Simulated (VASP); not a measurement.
# AlP in VASP: notebook

The runs below take AlP through single point, with PBE+D3(BJ).

All numbers are computed with VASP 6.6.1; they aren't measurements. Logs are shortened: lines on timing, memory, paths and dates and some standing lists are left out, and cuts for length are marked.

### Step 1. The cell of the first run

The cell holds a slab with vacuum, 4 atoms: a = 3.926 Å, b = 3.926 Å, c = 17.518 Å, α = 90.00°, β = 90.00°, γ = 120.00°.

### Step 2. Single point, PBE+D3(BJ) (layers slid over each other)

INCAR reads:

```
SYSTEM = AlP
  ALGO = Normal
  DIPOL = 0.5 0.5 0.367
  EDIFF = 1E-6
  ENCUT = 400
  GGA = PE
  GGA_COMPAT = .FALSE.
  IDIPOL = 3
  ISIF = 2
  ISMEAR = 0
  IVDW = 12
  LASPH = .TRUE.
  LCHARG = .FALSE.
  LDIPOL = .TRUE.
  LREAL = .FALSE.
  LWAVE = .FALSE.
  NBANDS = 16
  NELM = 120
  NELMDL = -8
  PREC = Accurate
  SIGMA = 0.05
```

KPOINTS reads:

```
k-points
0
G
  9 9 1
  0 0 0
```

POSCAR reads:

```
AlP
1.0
    3.9263056458      0.0000000000      0.0000000000
   -1.9631528229      3.4002804323      0.0000000000
    0.0000000000      0.0000000000     17.5175017991
Al P
2 2
Direct
    0.3333333333      0.6666666667      0.2573854966
    0.3333333333      1.0000000000      0.4776652456
    0.6666666667      0.3333333333      0.2568859448
    0.6666666667      0.6666666667      0.4771656938
```

Potentials or basis: VASP PAW PBE potentials, release 64 (Al, P).

Run with:

```sh
> cat potpaw_PBE.64/Al/POTCAR potpaw_PBE.64/P/POTCAR > POTCAR
> mpirun -np 1 vasp_std > vasp.out
```

OUTCAR:

```text
SYSTEM = AlP
   EDIFF = 1E-6
   ENCUT = 400
   GGA = PE
   ISIF = 2
   ISMEAR = 0
   IVDW = 12
   LASPH = .TRUE.
   LREAL = .FALSE.
   NELM = 120
   NELMDL = -8
   PREC = Accurate
 IVDW          = 12

 ion  position               nearest neighbor table
   1  0.333  0.667  0.257-   3 2.27   3 2.27   3 2.27
   2  0.333  0.000  0.478-   4 2.27   4 2.27   4 2.27
   3  0.667  0.333  0.257-   1 2.27   1 2.27   1 2.27
   4  0.667  0.667  0.477-   2 2.27   2 2.27   2 2.27

  LATTYP: Found a hexagonal cell.
 ALAT       =     3.9263056458
 C/A-ratio  =     4.4615736469

  Lattice vectors:

 A1 = (   3.9263056458,   0.0000000000,   0.0000000000)
 A2 = (  -1.9631528229,   3.4002804323,   0.0000000000)
 A3 = (   0.0000000000,   0.0000000000,  17.5175017991)

Analysis of symmetry for initial positions (statically):
=====================================================================
 Subroutine PRICEL returns:
 Original cell was already a primitive cell.

 Routine SETGRP: Setting up the symmetry group for a
 hexagonal supercell.

 Subroutine GETGRP returns: Found  1 space group operations
 (whereof  1 operations were pure point group operations)
 out of a pool of 24 trial point group operations.

The static configuration has the point symmetry C_1 .

Analysis of symmetry for dynamics (positions and initial velocities):
=====================================================================
 Subroutine PRICEL returns:
 Original cell was already a primitive cell.

 Routine SETGRP: Setting up the symmetry group for a
 hexagonal supercell.

 Subroutine GETGRP returns: Found  1 space group operations
 (whereof  1 operations were pure point group operations)
 out of a pool of 24 trial point group operations.

The dynamic configuration has the point symmetry C_1 .

 Subroutine INISYM returns: Found  1 space group operations
 (whereof  1 operations are pure point group operations),
 and found     1 'primitive' translations

----------------------------------------------------------------------------------------

                                     Primitive cell

  volume of cell :     233.8681

  direct lattice vectors                    reciprocal lattice vectors
     3.926305646  0.000000000  0.000000000     0.254692347  0.147046695  0.000000000
    -1.963152823  3.400280432  0.000000000     0.000000000  0.294093390  0.000000000
     0.000000000  0.000000000 17.517501799     0.000000000  0.000000000  0.057085766

  length of vectors
     3.926305646  3.926305646 17.517501799     0.294093390  0.294093390  0.057085766

  position of ions in fractional coordinates (direct lattice)
     0.333333333  0.666666667  0.257385497
     0.333333333  0.000000000  0.477665246
     0.666666667  0.333333333  0.256885945
     0.666666667  0.666666667  0.477165694

  ion indices of the primitive-cell ions
   primitive index   ion index
                 1           1
                 2           2
                 3           3
                 4           4

----------------------------------------------------------------------------------------

 KPOINTS: k-points

Automatic generation of k-mesh.
 Grid dimensions read from file:
 generate k-points for:    9    9    1

 Generating k-lattice:

  Cartesian coordinates                     Fractional coordinates (reciprocal lattice)
     0.028299150  0.016338522  0.000000000     0.111111111  0.000000000  0.000000000
     0.000000000  0.032677043  0.000000000     0.000000000  0.111111111  0.000000000
     0.000000000  0.000000000  0.057085766     0.000000000  0.000000000  1.000000000

  Length of vectors
     0.032677043  0.032677043  0.057085766

  Shift w.r.t. Gamma in fractional coordinates (k-lattice)
     0.000000000  0.000000000  0.000000000

 Subroutine IBZKPT returns following result:
 ===========================================

 Found     41 irreducible k-points:

 Following reciprocal coordinates:
            Coordinates               Weight
  0.000000  0.000000  0.000000      1.000000
  0.111111 -0.000000  0.000000      2.000000
  0.000000  0.111111  0.000000      2.000000
 -0.111111  0.111111  0.000000      2.000000
  0.222222 -0.000000  0.000000      2.000000
  0.000000  0.222222  0.000000      2.000000
[... 16 lines left out ...]
  0.333333  0.111111  0.000000      2.000000
 -0.111111  0.444444  0.000000      2.000000
 [... further k-points ...]
   k-points           NKPTS =     41   k-points in BZ     NKDIM =     41   number of bands    NBANDS=     16
   number of dos      NEDOS =    301   number of ions     NIONS =      4
   total plane-waves  NPLWV =  94080
   dimension x,y,z NGX =    28 NGY =   28 NGZ =  120
   dimension x,y,z NGXF=    56 NGYF=   56 NGZF=  240
   ions per type =               2   2
   NGX,Y,Z   is equivalent  to a cutoff of  11.86, 11.86, 11.39 a.u.
   NGXF,Y,Z  is equivalent  to a cutoff of  23.71, 23.71, 22.78 a.u.
 SYSTEM =  AlP
   PREC   = accura    normal or accurate (medium, high low for compatibility)
   ISTART =      0    job   : 0-new  1-cont  2-samecut
   ICHARG =      2    charge: 1-file 2-atom 10-const
   ISPIN  =      1    spin polarized calculation?
   LNONCOLLINEAR =      F non collinear calculations
   LSORBIT =      F    spin-orbit coupling
   LASPH  =      T    aspherical Exc in radial PAW
   ENCUT  =  400.0 eV  29.40 Ry    5.42 a.u.   6.40  6.40 28.57*2*pi/ulx,y,z
   NELM   =    120;   NELMIN=  2; NELMDL= -8     # of ELM steps
   EDIFF  = 0.1E-05   stopping-criterion for ELM
   LREAL  =      F    real-space projection
   EDIFFG = 0.1E-04   stopping-criterion for IOM
   NSW    =      0    number of steps for IOM
   IBRION =     -1    ionic relax: 0-MD 1-quasi-New 2-CG
   NFREE  =      0    steps in history (QN), initial steepest desc. (CG)
   ISIF   =      2    stress and relaxation
   ISYM   =      2    0-nonsym 1-usesym 2-fastsym
   POTIM  = 0.5000    time-step for ionic-motion
   TEBEG  =    0.0;   TEEND  =   0.0 temperature during run
   PSTRESS=    0.0 pullay stress
   NELECT =      16.0000    total number of electrons
   NUPDOWN=      -1.0000    fix difference up-down
   EMIN   =  10.00;   EMAX   =-10.00  energy-range for DOS
   EFERMI =   0.00;   METHOD = LEGACY
   ISMEAR =     0;   SIGMA  =   0.05  broadening in eV -4-tet -1-fermi 0-gaus
   EFERMI_NEDOS =   21; number of points for ismear=-14 and -15
   IALGO  =     38    algorithm
   IMIX   =      4    mixing-type and parameters
     AMIX     =   0.40;   BMIX     =  1.00
     AMIX_MAG =   1.60;   BMIX_MAG =  1.00
  volume/ion in A,a.u.               =      58.47       394.55
  Fermi-wavevector in a.u.,A,eV,Ry     =   0.669563  1.265290  6.099682  0.448314
  Thomas-Fermi vector in A             =   1.744815
   LORBIT       =      0    0 simple, 1 ext, 2 COOP (PROOUT), +10 PAW based schemes
   GGA     = PE    functional components
   LHFCALC =     F    Hartree Fock is set to
   AEXX    =    0.0000 exact exchange contribution
   IVDW    =    12    specifies the selected vdW correction
   LEPSILON=     F    determine dielectric tensor
   LRPA    =     F    only Hartree local field effects (RPA)
 non-spin polarized calculation
 Gauss-broadening in eV      SIGMA  =   0.05
  energy-cutoff  :      400.00
  volume of cell :      233.87
 maximum number of plane-waves:      4281
 NGX is ok and might be reduce to    28
   NGX = 13   NGY = 13   NGZ = 57

 number of electron      16.0000001 magnetization

 dipolmoment           0.000000      0.000000     -0.003490 electrons x Angstroem

 Free energy of the ion-electron system (eV)
  ---------------------------------------------------
  ext. energy  EPLUGINS =         0.00000000
  ---------------------------------------------------
  free energy    TOTEN  =       -18.66051718 eV

  energy without entropy =      -18.66051718  energy(sigma->0) =      -18.66051718

 E-fermi :  -1.4106     XC(G=0):  -4.1482

 val. band max:       -1.6489270345   @ k =   0.3333   0.2222   0.0000
 cond. band min:       0.0790210921   @ k =   0.4444   0.1111   0.0000
 fundamental gap:      1.7279481266
 Fermi energy:        -1.4105996708

 k-point     1 :       0.0000    0.0000    0.0000
  band No.  band energies     occupation
      1     -12.6098      2.00000
      2     -12.4055      2.00000
      3      -4.4546      2.00000
      4      -3.1298      2.00000
      5      -2.8602      2.00000
      6      -2.8541      2.00000
[... 8 lines left out ...]
     15       2.7401      0.00000
     16       3.0571      0.00000

 k-point     2 :       0.1111   -0.0000    0.0000
  band No.  band energies     occupation
      1     -12.4976      2.00000
      2     -12.2960      2.00000
      3      -4.3373      2.00000
      4      -3.6467      2.00000
      5      -3.5518      2.00000
      6      -3.0143      2.00000
[... 8 lines left out ...]
     15       3.1679      0.00000
     16       3.2276      0.00000

 k-point     3 :       0.0000    0.1111    0.0000
  band No.  band energies     occupation
      1     -12.4973      2.00000
      2     -12.2966      2.00000
      3      -4.3361      2.00000
      4      -3.6564      2.00000
      5      -3.5340      2.00000
      6      -3.0167      2.00000
[... 8 lines left out ...]
     15       3.1041      0.00000
     16       3.2158      0.00000
[... 362 lines left out ...]
 k-point    23 :       0.3333    0.1111    0.0000
  band No.  band energies     occupation
      1     -11.4444      2.00000
      2     -11.2821      2.00000
      3      -6.8321      2.00000
      4      -6.5992      2.00000
      5      -4.2307      2.00000
      6      -4.1210      2.00000
[... 8 lines left out ...]
     15       5.1865      0.00000
     16       5.3264      0.00000

 k-point    24 :      -0.1111    0.4444    0.0000
  band No.  band energies     occupation
      1     -11.4291      2.00000
      2     -11.3018      2.00000
      3      -6.7871      2.00000
      4      -6.6298      2.00000
      5      -4.2451      2.00000
      6      -4.1172      2.00000
[... 8 lines left out ...]
     15       5.1323      0.00000
     16       5.3507      0.00000

 [... further k-points ...]

------------------------ aborting loop because EDIFF is reached ----------------------------------------

 vacuum level on the upper side and lower side of the slab       (xc-potential included)        -0.145        -0.100

 Edisp (eV)   -0.70526

 E8    (eV) :    -0.3011

  FORCE on cell =-STRESS in cart. coord.  units (eV):
  Direction    XX          YY          ZZ          XY          YZ          ZX
  --------------------------------------------------------------------------------------
  -------------------------------------------------------------------------------------
  Total      -0.23698    -0.04114    -0.29509    -0.16713     0.43337    -0.25296
  in kB      -1.62349    -0.28182    -2.02158    -1.14499     2.96889    -1.73296
  external pressure =       -1.31 kB  Pullay stress =        0.00 kB

 VOLUME and BASIS-vectors are now :
 -----------------------------------------------------------------------------
  energy-cutoff  :      400.00
  volume of cell :      233.87
      direct lattice vectors                 reciprocal lattice vectors
     3.926305646  0.000000000  0.000000000     0.254692347  0.147046695  0.000000000
    -1.963152823  3.400280432  0.000000000     0.000000000  0.294093390  0.000000000
     0.000000000  0.000000000 17.517501799     0.000000000  0.000000000  0.057085766

 POSITION                                       TOTAL-FORCE (eV/Angst)
 -----------------------------------------------------------------------------------
     -0.00000      2.26685      4.50875         0.029485      0.040492      0.102519
      1.30877      0.00000      8.36750         0.049852      0.004854     -0.102272
      1.96315      1.13343      4.50000         0.036282     -0.152655     -0.031175
      1.30877      2.26685      8.35875        -0.115618      0.107309      0.030928
 -----------------------------------------------------------------------------------
    total drift:                                0.000026     -0.000049     -0.000118

  FREE ENERGIE OF THE ION-ELECTRON SYSTEM (eV)
  ---------------------------------------------------
  free  energy   TOTEN  =       -19.3657771036 eV

  energy  without entropy=      -19.3657771036  energy(sigma->0) =      -19.36577710

 vacuum level on the upper side and lower side of the slab         3.374         3.421
```

Wall time 2.2 min (1 thread of Intel Xeon Platinum 8124M at 3.00GHz (Skylake/Cascade Lake), shared host); peak memory 0.34 GiB.

Results:

| Property | Result |
| --- | --- |
| Free energy | -19.3658 eV |
| Largest force | 0.161 eV/Å |
| Band gap on the k mesh | 1.73 eV (least direct gap 1.73 eV) |
| Dispersion energy per atom | -0.176 eV |

Forces on the atoms (eV/Å):
```
Al   0.029  0.040  0.103
Al   0.050  0.005 -0.102
P    0.036 -0.153 -0.031
P   -0.116  0.107  0.031
```

Caveat: the cell differs from its parent crystal (layers slid over each other).

[end of part 1 of 2]
